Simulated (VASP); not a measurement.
Crystal: Ta.

```xyz
1
Lattice="-1.6413 1.6413 1.6413 1.6413 -1.6413 1.6413 1.6413 1.6413 -1.6413" Properties=species:S:1:pos:R:3 pbc="T T T"
Ta    0.0000    0.0000    0.0000
```

Base run:

- Program: VASP 6.6.1
- Functional: PBE
- Potentials or basis: VASP PAW PBE potentials, release 64 (Ta_pv)
- Cutoff: 500 eV
- k mesh: 13 × 13 × 13
- Occupations: fermi-dirac, width 0.05 eV
- Spin: no spin polarisation

Its results: band gap on the k mesh zero (an odd number of electrons rules out a gap without spin polarisation); pressure 7.7 GPa.

Question: The run is repeated on the same cell with these changes: functional from PBE to LDA; potentials or basis from VASP PAW PBE potentials, release 64 (Ta_pv) to VASP PAW LDA potentials, release 64 (Ta_pv). What comes out?

Answer: Band gap on the k mesh zero (an odd number of electrons rules out a gap without spin polarisation); pressure -4.4 GPa.

Caveats: spin-orbit coupling is left out, which moves the levels of the heavy elements; the cell stands under pressure (at least some runs); the cell stands under tension (at least some runs).

Wall times: LDA single point, 7.5 s; PBE single point, 8.1 s. They ran on one MPI rank of Intel Xeon 8481C. Launch command: `mpirun -np 1 vasp_std > vasp.out`. The times give a sense of scale, and aren't a controlled comparison. The hosts were shared, so the times are rough.
